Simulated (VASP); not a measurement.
# CaCr2IrO6 (Fm-3m) in VASP: single point with r2SCAN

Aim: the single point of CaCr2IrO6 with r2SCAN.

Everything below comes from runs of VASP 6.6.1. Logs are shortened: lines on timing, memory, paths and dates and some standing lists are left out, and cuts for length are marked.

## (1) The cell of the first run

Symmetry: Fm-3m, No. 225, cubic system. The conventional cell has a = 7.494 Å, b = 7.494 Å, c = 7.494 Å, α = 90.00°, β = 90.00°, γ = 90.00°. Within 2.3 Å of Ir (site symmetry m-3m) lie 6 O at 1.74 Å. Within 2.3 Å of O (site symmetry 4mm) lie 1 Ir at 1.74 Å and 1 Ca at 2.00 Å. Cr (site symmetry -43m) has 12 O at 2.65 Å and 4 Ir at 3.25 Å and 4 Ca at 3.25 Å within 3.5 Å. Ca (site symmetry m-3m) has 6 O at 2.00 Å within 2.7 Å.

## (2) Single point, r2SCAN

Input file POSCAR:

```
CaCr2IrO6
1.0
    0.0000000000      3.7470390000      3.7470390000
    3.7470390000      0.0000000000      3.7470390000
    3.7470390000      3.7470390000      0.0000000000
Ir O Cr Ca
1 6 2 1
Direct
    0.5000000000      0.5000000000      0.5000000000
    0.7326000000      0.2674000000      0.2674000000
    0.2674000000      0.7326000000      0.2674000000
    0.2674000000      0.7326000000      0.7326000000
    0.7326000000      0.2674000000      0.7326000000
    0.2674000000      0.2674000000      0.7326000000
    0.7326000000      0.7326000000      0.2674000000
    0.2500000000      0.2500000000      0.2500000000
    0.7500000000      0.7500000000      0.7500000000
    0.0000000000      0.0000000000      0.0000000000
```

Input file INCAR.step1:

```
SYSTEM = CaCr2IrO6
PREC = Accurate ; ENCUT = 520
ISMEAR = -1 ; SIGMA = 0.046
LREAL = .False. ; LASPH = .True.
NELM = 100 ; NBANDS = 50
GGA = PE ; ALGO = Normal
EDIFF = 1E-4 ; LWAVE = .True.
LCHARG = .False.
```

Input file INCAR.step2:

```
SYSTEM = CaCr2IrO6
PREC = Accurate ; ENCUT = 520
EDIFF = 1E-6 ; ISMEAR = -1
SIGMA = 0.046 ; LREAL = .False.
LASPH = .True. ; NELM = 100
ALGO = Normal ; ISIF = 2
LWAVE = .False. ; LCHARG = .False.
METAGGA = R2SCAN ; LMIXTAU = .True.
NBANDS = 50 ; ISTART = 1
```

Input file KPOINTS:

```
regular mesh
0
Gamma
  8 8 8
  0 0 0
```

Potentials or basis: VASP PAW PBE potentials, release 64 (Ir, O, Cr_pv, Ca_sv).

The run is started by

```bash
cat potpaw_PBE.64/Ir/POTCAR potpaw_PBE.64/O/POTCAR potpaw_PBE.64/Cr_pv/POTCAR potpaw_PBE.64/Ca_sv/POTCAR > POTCAR
cp INCAR.step1 INCAR
mpirun -np 1 vasp_std > vasp.out
cp INCAR.step2 INCAR
mpirun -np 1 vasp_std > vasp.out
```

OUTCAR:

```text
SYSTEM = CaCr2IrO6
   PREC = Accurate
   ENCUT = 520
   EDIFF = 1E-6
   ISMEAR = -1
   LREAL = .False.
   LASPH = .True.
   NELM = 100
   ISIF = 2
   METAGGA = R2SCAN
   ISTART = 1

 ion  position               nearest neighbor table
   1  0.500  0.500  0.500-   2 1.74   3 1.74   4 1.74   5 1.74   6 1.74   7 1.74   8 3.25   8 3.25
                             8 3.25   9 3.25   9 3.25   9 3.25   9 3.25   8 3.25
   2  0.733  0.267  0.267-   1 1.74  10 2.00
   3  0.267  0.733  0.267-   1 1.74  10 2.00
   4  0.267  0.733  0.733-   1 1.74  10 2.00
   5  0.733  0.267  0.733-   1 1.74  10 2.00
   6  0.267  0.267  0.733-   1 1.74  10 2.00
   7  0.733  0.733  0.267-   1 1.74  10 2.00
   8  0.250  0.250  0.250-   1 3.25   1 3.25   1 3.25   1 3.25
   9  0.750  0.750  0.750-   1 3.25   1 3.25   1 3.25   1 3.25
  10  0.000  0.000  0.000-   2 2.00   3 2.00   4 2.00   5 2.00   6 2.00   7 2.00

  LATTYP: Found a face centered cubic cell.
 ALAT       =     7.4940780000

  Lattice vectors:

 A1 = (   0.0000000000,   3.7470390000,   3.7470390000)
 A2 = (   3.7470390000,   0.0000000000,   3.7470390000)
 A3 = (   3.7470390000,   3.7470390000,   0.0000000000)

Analysis of symmetry for initial positions (statically):
=====================================================================
 Subroutine PRICEL returns:
 Original cell was already a primitive cell.

 Routine SETGRP: Setting up the symmetry group for a
 face centered cubic supercell.

 Subroutine GETGRP returns: Found 48 space group operations
 (whereof 48 operations were pure point group operations)
 out of a pool of 48 trial point group operations.

The static configuration has the point symmetry O_h .

Analysis of symmetry for dynamics (positions and initial velocities):
=====================================================================
 Subroutine PRICEL returns:
 Original cell was already a primitive cell.

 Routine SETGRP: Setting up the symmetry group for a
 face centered cubic supercell.

 Subroutine GETGRP returns: Found 48 space group operations
 (whereof 48 operations were pure point group operations)
 out of a pool of 48 trial point group operations.

The dynamic configuration has the point symmetry O_h .

 Subroutine INISYM returns: Found 48 space group operations
 (whereof 48 operations are pure point group operations),
 and found     1 'primitive' translations

----------------------------------------------------------------------------------------

                                     Primitive cell

  volume of cell :     105.2191

  direct lattice vectors                    reciprocal lattice vectors
     0.000000000  3.747039000  3.747039000    -0.133438697  0.133438697  0.133438697
     3.747039000  0.000000000  3.747039000     0.133438697 -0.133438697  0.133438697
     3.747039000  3.747039000  0.000000000     0.133438697  0.133438697 -0.133438697

  length of vectors
     5.299113373  5.299113373  5.299113373     0.231122602  0.231122602  0.231122602

  position of ions in fractional coordinates (direct lattice)
     0.500000000  0.500000000  0.500000000
     0.732600000  0.267400000  0.267400000
     0.267400000  0.732600000  0.267400000
     0.267400000  0.732600000  0.732600000
     0.732600000  0.267400000  0.732600000
     0.267400000  0.267400000  0.732600000
     0.732600000  0.732600000  0.267400000
     0.250000000  0.250000000  0.250000000
     0.750000000  0.750000000  0.750000000
     0.000000000  0.000000000  0.000000000

  ion indices of the primitive-cell ions
   primitive index   ion index
                 1           1
                 2           2
                 3           3
                 4           4
                 5           5
                 6           6
                 7           7
                 8           8
                 9           9
                10          10

----------------------------------------------------------------------------------------

 KPOINTS: regular mesh

Automatic generation of k-mesh.
 Grid dimensions read from file:
 generate k-points for:    8    8    8

 Generating k-lattice:

  Cartesian coordinates                     Fractional coordinates (reciprocal lattice)
    -0.016679837  0.016679837  0.016679837     0.125000000  0.000000000  0.000000000
     0.016679837 -0.016679837  0.016679837     0.000000000  0.125000000  0.000000000
     0.016679837  0.016679837 -0.016679837     0.000000000  0.000000000  0.125000000

  Length of vectors
     0.028890325  0.028890325  0.028890325

  Shift w.r.t. Gamma in fractional coordinates (k-lattice)
     0.000000000  0.000000000  0.000000000

 Subroutine IBZKPT returns following result:
 ===========================================

 Found     29 irreducible k-points:

 Following reciprocal coordinates:
            Coordinates               Weight
  0.000000  0.000000  0.000000      1.000000
  0.125000  0.000000  0.000000      8.000000
  0.250000  0.000000  0.000000      8.000000
  0.375000  0.000000  0.000000      8.000000
  0.500000  0.000000  0.000000      4.000000
  0.125000  0.125000  0.000000      6.000000
[... 16 lines left out ...]
  0.500000  0.250000  0.125000     48.000000
 -0.375000  0.250000  0.125000     24.000000
 [... further k-points ...]
   k-points           NKPTS =     29   k-points in BZ     NKDIM =     29   number of bands    NBANDS=     50
   number of dos      NEDOS =    301   number of ions     NIONS =     10
   total plane-waves  NPLWV =  64000
   dimension x,y,z NGX =    40 NGY =   40 NGZ =   40
   dimension x,y,z NGXF=    80 NGYF=   80 NGZF=   80
   ions per type =               1   6   2   1
   NGX,Y,Z   is equivalent  to a cutoff of  12.55, 12.55, 12.55 a.u.
   NGXF,Y,Z  is equivalent  to a cutoff of  25.10, 25.10, 25.10 a.u.
 SYSTEM =  CaCr2IrO6
   PREC   = accura    normal or accurate (medium, high low for compatibility)
   ISTART =      1    job   : 0-new  1-cont  2-samecut
   ICHARG =      0    charge: 1-file 2-atom 10-const
   ISPIN  =      1    spin polarized calculation?
   LNONCOLLINEAR =      F non collinear calculations
   LSORBIT =      F    spin-orbit coupling
   LASPH  =      T    aspherical Exc in radial PAW
   ENCUT  =  520.0 eV  38.22 Ry    6.18 a.u.   9.85  9.85  9.85*2*pi/ulx,y,z
   NELM   =    100;   NELMIN=  2; NELMDL=  0     # of ELM steps
   EDIFF  = 0.1E-05   stopping-criterion for ELM
   LREAL  =      F    real-space projection
[... 7 lines left out ...]
   TEBEG  =    0.0;   TEEND  =   0.0 temperature during run
   PSTRESS=    0.0 pullay stress
   NELECT =      79.0000    total number of electrons
   NUPDOWN=      -1.0000    fix difference up-down
   EMIN   =  10.00;   EMAX   =-10.00  energy-range for DOS
   EFERMI =   0.00;   METHOD = LEGACY
   ISMEAR =    -1;   SIGMA  =   0.05  broadening in eV -4-tet -1-fermi 0-gaus
   EFERMI_NEDOS =   21; number of points for ismear=-14 and -15
   IALGO  =     38    algorithm
   IMIX   =      4    mixing-type and parameters
     AMIX     =   0.40;   BMIX     =  1.00
     AMIX_MAG =   1.60;   BMIX_MAG =  1.00
  volume/ion in A,a.u.               =      10.52        71.01
  Fermi-wavevector in a.u.,A,eV,Ry     =   1.487941  2.811800 30.122861  2.213968
  Thomas-Fermi vector in A             =   2.601038
   LORBIT       =      0    0 simple, 1 ext, 2 COOP (PROOUT), +10 PAW based schemes
   METAGGA = R2SCAN    functional components
   LHFCALC =     F    Hartree Fock is set to
   AEXX    =    0.0000 exact exchange contribution
   IVDW    =     0    specifies the selected vdW correction
   LEPSILON=     F    determine dielectric tensor
   LRPA    =     F    only Hartree local field effects (RPA)
 non-spin polarized calculation
  energy-cutoff  :      520.00
  volume of cell :      105.22
 maximum number of plane-waves:      2874
   NGX = 19   NGY = 19   NGZ = 19

 number of electron      78.9999989 magnetization

 Free energy of the ion-electron system (eV)
  ---------------------------------------------------
  ext. energy  EPLUGINS =         0.00000000
  ---------------------------------------------------
  free energy    TOTEN  =      -124.00641876 eV

  energy without entropy =     -123.94188401  energy(sigma->0) =     -123.97415138

 E-fermi :   6.5754     XC(G=0): -12.5862

 val. band max:        6.5529535003   @ k =   0.5000   0.5000   0.0000
 cond. band min:       6.5866214560   @ k =   0.1250   0.1250   0.0000
 fundamental gap:      0.0336679557
 Fermi energy:         6.5753997802

 k-point     1 :       0.0000    0.0000    0.0000
  band No.  band energies     occupation
      1     -38.4950      2.00000
      2     -38.4949      2.00000
      3     -38.4938      2.00000
      4     -38.4898      2.00000
      5     -38.4897      2.00000
      6     -38.4886      2.00000
[... 42 lines left out ...]
     49       9.9028      0.00000
     50      11.4142      0.00000

 k-point     2 :       0.1250    0.0000    0.0000
  band No.  band energies     occupation
      1     -38.4948      2.00000
      2     -38.4947      2.00000
      3     -38.4937      2.00000
      4     -38.4900      2.00000
      5     -38.4899      2.00000
      6     -38.4889      2.00000
[... 42 lines left out ...]
     49      10.1110      0.00000
     50      11.4343      0.00000

 k-point     3 :       0.2500    0.0000    0.0000
  band No.  band energies     occupation
      1     -38.4943      2.00000
      2     -38.4941      2.00000
      3     -38.4931      2.00000
      4     -38.4907      2.00000
      5     -38.4905      2.00000
      6     -38.4895      2.00000
[... 42 lines left out ...]
     49      10.6197      0.00000
     50      11.5357      0.00000

 k-point     4 :       0.3750    0.0000    0.0000
  band No.  band energies     occupation
      1     -38.4935      2.00000
      2     -38.4933      2.00000
      3     -38.4923      2.00000
      4     -38.4916      2.00000
      5     -38.4913      2.00000
      6     -38.4904      2.00000
[... 999 lines left out ...]
 k-point    23 :       0.5000    0.2500    0.1250
  band No.  band energies     occupation
      1     -38.4955      2.00000
      2     -38.4935      2.00000
      3     -38.4932      2.00000
      4     -38.4914      2.00000
      5     -38.4897      2.00000
      6     -38.4894      2.00000
[... 42 lines left out ...]
     49      11.0824      0.00000
     50      11.6274      0.00000

 k-point    24 :      -0.3750    0.2500    0.1250
  band No.  band energies     occupation
      1     -38.4951      2.00000
      2     -38.4940      2.00000
      3     -38.4924      2.00000
      4     -38.4924      2.00000
      5     -38.4899      2.00000
      6     -38.4888      2.00000
[... 42 lines left out ...]
     49      11.0813      0.00000
     50      11.9232      0.00000

 [... further k-points ...]

------------------------ aborting loop because EDIFF is reached ----------------------------------------

  FORCE on cell =-STRESS in cart. coord.  units (eV):
  Direction    XX          YY          ZZ          XY          YZ          ZX
  --------------------------------------------------------------------------------------
  -------------------------------------------------------------------------------------
  Total       35.3154288     35.3154288     35.3154288      0.0000000     -0.0000000      0.0000000
  in kB      537.7500143    537.7500143    537.7500143      0.0000000     -0.0000000      0.0000000
  external PRESSURE =     537.7500143 kB  Pullay stress =       0.0000000 kB

 VOLUME and BASIS-vectors are now :
 -----------------------------------------------------------------------------
  energy-cutoff  :      520.00
  volume of cell :      105.22
      direct lattice vectors                 reciprocal lattice vectors
     0.000000000  3.747039000  3.747039000    -0.133438697  0.133438697  0.133438697
     3.747039000  0.000000000  3.747039000     0.133438697 -0.133438697  0.133438697
     3.747039000  3.747039000  0.000000000     0.133438697  0.133438697 -0.133438697

 POSITION                                       TOTAL-FORCE (eV/Angst)
 -----------------------------------------------------------------------------------
      3.74704      3.74704      3.74704         0.000000     -0.000000     -0.000000
      2.00392      3.74704      3.74704        -4.547975     -0.000000     -0.000000
      3.74704      2.00392      3.74704         0.000000     -4.547975     -0.000000
      5.49016      3.74704      3.74704         4.547975     -0.000000     -0.000000
      3.74704      5.49016      3.74704         0.000000      4.547975     -0.000000
      3.74704      3.74704      2.00392         0.000000     -0.000000     -4.547975
      3.74704      3.74704      5.49016         0.000000     -0.000000      4.547975
      1.87352      1.87352      1.87352         0.000000      0.000000     -0.000000
      5.62056      5.62056      5.62056         0.000000     -0.000000     -0.000000
      0.00000      0.00000      0.00000         0.000000     -0.000000     -0.000000
 -----------------------------------------------------------------------------------
    total drift:                                0.000000      0.000000      0.000000

  FREE ENERGIE OF THE ION-ELECTRON SYSTEM (eV)
  ---------------------------------------------------
  free  energy   TOTEN  =      -124.0064187583 eV

  energy  without entropy=     -123.9418840076  energy(sigma->0) =     -123.97415138
```

Run time: 12 min. Hardware: 1 thread of Intel Xeon Platinum 8488C (Sapphire Rapids), shared host; peak memory 0.36 GiB.

What came out:

| Item | Value |
| --- | --- |
| Free energy | -124.0064 eV |
| Pressure | 53.8 GPa |
| Largest force | 4.548 eV/Å |
| Band gap on the k mesh | zero (an odd number of electrons rules out a gap without spin polarisation) |

Forces on the atoms (eV/Å):
```
Ir   0.000  0.000  0.000
O   -4.548  0.000  0.000
O    0.000 -4.548  0.000
O    4.548  0.000  0.000
O    0.000  4.548  0.000
O    0.000  0.000 -4.548
O    0.000  0.000  4.548
Cr   0.000  0.000  0.000
Cr   0.000  0.000  0.000
Ca   0.000  0.000  0.000
```

Levels at points of the mesh, in eV from the Fermi level:
```
           k point  band 35  band 36  band 37  band 38  band 39  band 40  band 41  band 42  band 43  band 44
(0.00, 0.00, 0.00)    -1.30    -1.30    -1.30    -1.12    -1.12    -0.45    -0.45     0.01     0.01     0.01
(0.50, 0.00, 0.00)    -1.08    -1.08    -0.84    -0.53    -0.53     0.21     0.26     0.26     0.27     0.51
(0.50, 0.50, 0.00)    -1.89    -0.59    -0.13    -0.09    -0.04    -0.02     0.10     0.10     0.10     0.75
```

Caveat: the cell stands under pressure; the PAW data sets were made with another functional, which shifts forces and pressure a little; spin-orbit coupling is left out, which moves the levels of the heavy elements; an odd number of electrons without spin polarisation forces a metal; a magnetic or distorted state may lie lower; the run has no spin polarisation; semilocal functionals often make such compounds metallic where correlation or magnetic order opens a gap, which also shifts bond lengths. With open d or f shells a metallic result of r2SCAN can be an artefact of self-interaction; +U or a hybrid may open a gap.

The gap in the log of VASP goes by the Fermi energy; the results here count the filled bands.